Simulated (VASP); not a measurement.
# Sc in VASP: single point with PBE+D3(BJ)

Aim: the single point of Sc with PBE+D3(BJ).

Everything below comes from runs of VASP 6.6.1. Logs are shortened: lines on timing, memory, paths and dates and some standing lists are left out, and cuts for length are marked.

### Step 1. The cell of the first run

The cell holds a slab with vacuum, 4 atoms: a = 3.207 Å, b = 3.207 Å, c = 24.523 Å, α = 90.00°, β = 90.00°, γ = 120.00°.

### Step 2. Single point, PBE+D3(BJ)

Contents of INCAR:

```
SYSTEM = Sc
PREC = Accurate
ENCUT = 400
EDIFF = 1E-6
ISMEAR = 1
SIGMA = 0.1
LREAL = .False.
LASPH = .True.
NELM = 120
ALGO = Normal
ISIF = 2
LWAVE = .False.
LCHARG = .False.
LDIPOL = .True.
IDIPOL = 3
DIPOL = 0.5 0.5 0.443
GGA = PE
IVDW = 12
NBANDS = 30
GGA_COMPAT = .False.
NELMDL = -8
```

Contents of KPOINTS:

```
regular mesh
0
Gamma
  12 12 1
  0 0 0
```

Contents of POSCAR:

```
Sc
1.0
    3.2065012523      0.0000000000      0.0000000000
   -1.6032506262      2.7769115417      0.0000000000
    0.0000000000      0.0000000000     24.5229907786
Sc
4
Direct
    0.6666666667      0.3333333333      0.2854464230
    0.3333333333      0.6666666667      0.3890902005
    0.6666666667      0.3333333333      0.4942074370
    0.3333333333      0.6666666667      0.6037420556
```

Potentials or basis: VASP PAW PBE potentials, release 64 (Sc_sv).

Started as:

```sh
$ cat potpaw_PBE.64/Sc_sv/POTCAR > POTCAR
$ mpirun -np 1 vasp_std > vasp.out
```

OUTCAR:

```text
SYSTEM = Sc
   PREC = Accurate
   ENCUT = 400
   EDIFF = 1E-6
   ISMEAR = 1
   LREAL = .False.
   LASPH = .True.
   NELM = 120
   ISIF = 2
   GGA = PE
   IVDW = 12
   NELMDL = -8
 IVDW          = 12

 ion  position               nearest neighbor table
   1  0.667  0.333  0.285-   2 3.14   2 3.14   2 3.14
   2  0.333  0.667  0.389-   1 3.14   1 3.14   1 3.14   3 3.17   3 3.17   3 3.17
   3  0.667  0.333  0.494-   2 3.17   2 3.17   2 3.17   4 3.26   4 3.26   4 3.26
   4  0.333  0.667  0.604-   3 3.26   3 3.26   3 3.26

  LATTYP: Found a hexagonal cell.
 ALAT       =     3.2065012523
 C/A-ratio  =     7.6478968349

  Lattice vectors:

 A1 = (   3.2065012523,   0.0000000000,   0.0000000000)
 A2 = (  -1.6032506262,   2.7769115417,   0.0000000000)
 A3 = (   0.0000000000,   0.0000000000,  24.5229907786)

Analysis of symmetry for initial positions (statically):
=====================================================================
 Subroutine PRICEL returns:
 Original cell was already a primitive cell.

 Routine SETGRP: Setting up the symmetry group for a
 hexagonal supercell.

 Subroutine GETGRP returns: Found  6 space group operations
 (whereof  6 operations were pure point group operations)
 out of a pool of 24 trial point group operations.

The static configuration has the point symmetry C_3v.

Analysis of symmetry for dynamics (positions and initial velocities):
=====================================================================
 Subroutine PRICEL returns:
 Original cell was already a primitive cell.

 Routine SETGRP: Setting up the symmetry group for a
 hexagonal supercell.

 Subroutine GETGRP returns: Found  6 space group operations
 (whereof  6 operations were pure point group operations)
 out of a pool of 24 trial point group operations.

The dynamic configuration has the point symmetry C_3v.

 Subroutine INISYM returns: Found  6 space group operations
 (whereof  6 operations are pure point group operations),
 and found     1 'primitive' translations

----------------------------------------------------------------------------------------

                                     Primitive cell

  volume of cell :     218.3569

  direct lattice vectors                    reciprocal lattice vectors
     3.206501252  0.000000000  0.000000000     0.311866399  0.180056150  0.000000000
    -1.603250626  2.776911542  0.000000000     0.000000000  0.360112299  0.000000000
     0.000000000  0.000000000 24.522990779     0.000000000  0.000000000  0.040778060

  length of vectors
     3.206501252  3.206501252 24.522990779     0.360112299  0.360112299  0.040778060

  position of ions in fractional coordinates (direct lattice)
     0.666666667  0.333333333  0.285446423
     0.333333333  0.666666667  0.389090201
     0.666666667  0.333333333  0.494207437
     0.333333333  0.666666667  0.603742056

  ion indices of the primitive-cell ions
   primitive index   ion index
                 1           1
                 2           2
                 3           3
                 4           4

----------------------------------------------------------------------------------------

 KPOINTS: regular mesh

Automatic generation of k-mesh.
 Grid dimensions read from file:
 generate k-points for:   12   12    1

 Generating k-lattice:

  Cartesian coordinates                     Fractional coordinates (reciprocal lattice)
     0.025988867  0.015004679  0.000000000     0.083333333  0.000000000  0.000000000
     0.000000000  0.030009358  0.000000000     0.000000000  0.083333333  0.000000000
     0.000000000  0.000000000  0.040778060     0.000000000  0.000000000  1.000000000

  Length of vectors
     0.030009358  0.030009358  0.040778060

  Shift w.r.t. Gamma in fractional coordinates (k-lattice)
     0.000000000  0.000000000  0.000000000

 Subroutine IBZKPT returns following result:
 ===========================================

 Found     19 irreducible k-points:

 Following reciprocal coordinates:
            Coordinates               Weight
  0.000000  0.000000  0.000000      1.000000
  0.083333  0.000000  0.000000      6.000000
  0.166667  0.000000  0.000000      6.000000
  0.250000  0.000000  0.000000      6.000000
  0.333333  0.000000  0.000000      6.000000
  0.416667  0.000000  0.000000      6.000000
[... 11 lines left out ...]
  0.333333  0.250000  0.000000     12.000000
  0.333333  0.333333  0.000000      2.000000
   k-points           NKPTS =     19   k-points in BZ     NKDIM =     19   number of bands    NBANDS=     30
   number of dos      NEDOS =    301   number of ions     NIONS =      4
   total plane-waves  NPLWV =  92160
   dimension x,y,z NGX =    24 NGY =   24 NGZ =  160
   dimension x,y,z NGXF=    48 NGYF=   48 NGZF=  320
   ions per type =               4
   NGX,Y,Z   is equivalent  to a cutoff of  12.44, 12.44, 10.85 a.u.
   NGXF,Y,Z  is equivalent  to a cutoff of  24.89, 24.89, 21.69 a.u.
 SYSTEM =  Sc
   PREC   = accura    normal or accurate (medium, high low for compatibility)
   ISTART =      0    job   : 0-new  1-cont  2-samecut
   ICHARG =      2    charge: 1-file 2-atom 10-const
   ISPIN  =      1    spin polarized calculation?
   LNONCOLLINEAR =      F non collinear calculations
   LSORBIT =      F    spin-orbit coupling
   LASPH  =      T    aspherical Exc in radial PAW
   ENCUT  =  400.0 eV  29.40 Ry    5.42 a.u.   5.23  5.23 39.99*2*pi/ulx,y,z
   NELM   =    120;   NELMIN=  2; NELMDL= -8     # of ELM steps
   EDIFF  = 0.1E-05   stopping-criterion for ELM
   LREAL  =      F    real-space projection
   EDIFFG = 0.1E-04   stopping-criterion for IOM
   NSW    =      0    number of steps for IOM
   IBRION =     -1    ionic relax: 0-MD 1-quasi-New 2-CG
   NFREE  =      0    steps in history (QN), initial steepest desc. (CG)
   ISIF   =      2    stress and relaxation
   ISYM   =      2    0-nonsym 1-usesym 2-fastsym
   POTIM  = 0.5000    time-step for ionic-motion
   TEBEG  =    0.0;   TEEND  =   0.0 temperature during run
   PSTRESS=    0.0 pullay stress
   NELECT =      44.0000    total number of electrons
   NUPDOWN=      -1.0000    fix difference up-down
   EMIN   =  10.00;   EMAX   =-10.00  energy-range for DOS
   EFERMI =   0.00;   METHOD = LEGACY
   ISMEAR =     1;   SIGMA  =   0.10  broadening in eV -4-tet -1-fermi 0-gaus
   EFERMI_NEDOS =   21; number of points for ismear=-14 and -15
   IALGO  =     38    algorithm
   IMIX   =      4    mixing-type and parameters
     AMIX     =   0.40;   BMIX     =  1.00
     AMIX_MAG =   1.60;   BMIX_MAG =  1.00
  volume/ion in A,a.u.               =      54.59       368.39
  Fermi-wavevector in a.u.,A,eV,Ry     =   0.959776  1.813715 12.533290  0.921171
  Thomas-Fermi vector in A             =   2.089002
   LORBIT       =      0    0 simple, 1 ext, 2 COOP (PROOUT), +10 PAW based schemes
   GGA     = PE    functional components
   LHFCALC =     F    Hartree Fock is set to
   AEXX    =    0.0000 exact exchange contribution
   IVDW    =    12    specifies the selected vdW correction
   LEPSILON=     F    determine dielectric tensor
   LRPA    =     F    only Hartree local field effects (RPA)
 non-spin polarized calculation
 Methfessel and Paxton  Order N= 1 SIGMA  =   0.10
  energy-cutoff  :      400.00
  volume of cell :      218.36
 maximum number of plane-waves:      4004
 NGX is ok and might be reduce to    24

 dipolmoment           0.000000      0.000000     -0.002397 electrons x Angstroem

 number of electron      43.9999985 magnetization

 dipolmoment           0.000000      0.000000      0.007607 electrons x Angstroem

 Free energy of the ion-electron system (eV)
  ---------------------------------------------------
  ext. energy  EPLUGINS =         0.00000000
  ---------------------------------------------------
  free energy    TOTEN  =       -23.43187802 eV

  energy without entropy =      -23.42756217  energy(sigma->0) =      -23.43043940

 E-fermi :  -0.1977     XC(G=0):  -5.0979

 val. band max:       -0.2002618385   @ k =   0.3333   0.3333   0.0000
 cond. band min:      -0.1912518434   @ k =   0.2500   0.2500   0.0000
 fundamental gap:      0.0090099950
 Fermi energy:        -0.1976622083

 k-point     1 :       0.0000    0.0000    0.0000
  band No.  band energies     occupation
      1     -49.9310      2.00000
      2     -49.8054      2.00000
      3     -49.3991      2.00000
      4     -49.2561      2.00000
      5     -28.6387      2.00000
      6     -28.5320      2.00000
[... 22 lines left out ...]
     29       1.3750     -0.00000
     30       1.5352     -0.00000

 k-point     2 :       0.0833    0.0000    0.0000
  band No.  band energies     occupation
      1     -49.9277      2.00000
      2     -49.8021      2.00000
      3     -49.3957      2.00000
      4     -49.2531      2.00000
      5     -28.6344      2.00000
      6     -28.5271      2.00000
[... 22 lines left out ...]
     29       1.4352     -0.00000
     30       1.4875     -0.00000

 k-point     3 :       0.1667    0.0000    0.0000
  band No.  band energies     occupation
      1     -49.9188      2.00000
      2     -49.7930      2.00000
      3     -49.3862      2.00000
      4     -49.2448      2.00000
      5     -28.6227      2.00000
      6     -28.5140      2.00000
[... 22 lines left out ...]
     29       1.6573     -0.00000
     30       1.6637     -0.00000

 k-point     4 :       0.2500    0.0000    0.0000
  band No.  band energies     occupation
      1     -49.9065      2.00000
      2     -49.7804      2.00000
      3     -49.3732      2.00000
      4     -49.2332      2.00000
      5     -28.6072      2.00000
      6     -28.5333      2.00000
[... 451 lines left out ...]
     29       1.1491     -0.00000
     30       1.7364     -0.00000

 k-point    18 :       0.3333    0.2500    0.0000
  band No.  band energies     occupation
      1     -49.8773      2.00000
      2     -49.7506      2.00000
      3     -49.3423      2.00000
      4     -49.2059      2.00000
      5     -28.6448      2.00000
      6     -28.5709      2.00000
[... 22 lines left out ...]
     29       0.8746     -0.00000
     30       1.8910      0.00000

 k-point    19 :       0.3333    0.3333    0.0000
  band No.  band energies     occupation
      1     -49.8756      2.00000
      2     -49.7489      2.00000
      3     -49.3406      2.00000
      4     -49.2043      2.00000
      5     -28.6032      2.00000
      6     -28.5986      2.00000
[... 22 lines left out ...]
     29       0.6674     -0.00000
     30       1.9611      0.00000

------------------------ aborting loop because EDIFF is reached ----------------------------------------

 vacuum level on the upper side and lower side of the slab       (xc-potential included)        -0.083        -0.214

 Edisp (eV)   -1.26511

 E8    (eV) :    -0.6326

  FORCE on cell =-STRESS in cart. coord.  units (eV):
  Direction    XX          YY          ZZ          XY          YZ          ZX
  --------------------------------------------------------------------------------------
  -------------------------------------------------------------------------------------
  Total       0.29322     0.29322    -0.69208    -0.00000    -0.00000     0.00000
  in kB       2.15149     2.15149    -5.07809    -0.00000    -0.00000     0.00000
  external pressure =       -0.26 kB  Pullay stress =        0.00 kB

 VOLUME and BASIS-vectors are now :
 -----------------------------------------------------------------------------
  energy-cutoff  :      400.00
  volume of cell :      218.36
      direct lattice vectors                 reciprocal lattice vectors
     3.206501252  0.000000000  0.000000000     0.311866399  0.180056150  0.000000000
    -1.603250626  2.776911542  0.000000000     0.000000000  0.360112299  0.000000000
     0.000000000  0.000000000 24.522990779     0.000000000  0.000000000  0.040778060

 POSITION                                       TOTAL-FORCE (eV/Angst)
 -----------------------------------------------------------------------------------
      1.60325      0.92564      7.00000        -0.000000     -0.000000      0.012944
     -0.00000      1.85127      9.54166         0.000000      0.000000     -0.051724
      1.60325      0.92564     12.11944        -0.000000     -0.000000      0.287282
     -0.00000      1.85127     14.80556        -0.000000     -0.000000     -0.248501
 -----------------------------------------------------------------------------------
    total drift:                                0.000000      0.000000     -0.001208

  FREE ENERGIE OF THE ION-ELECTRON SYSTEM (eV)
  ---------------------------------------------------
  free  energy   TOTEN  =       -24.6969848756 eV

  energy  without entropy=      -24.6926690190  energy(sigma->0) =      -24.69554626

 vacuum level on the upper side and lower side of the slab         3.344         3.212
```

Run time: 7.9 min. Hardware: 1 thread of Intel Xeon (Emerald Rapids), shared host; peak memory 0.3 GiB.

What came out:

```yaml
Free_energy: -24.6970 eV
Largest_force: 0.287 eV/Å
Band_gap_on_the_k_mesh: zero (bands 22 and 23 overlap by 0.17 eV)
Dispersion_energy_per_atom: -0.316 eV
```

Forces on the atoms (eV/Å):
```
Sc   0.000  0.000  0.013
Sc   0.000  0.000 -0.052
Sc   0.000  0.000  0.287
Sc   0.000  0.000 -0.249
```
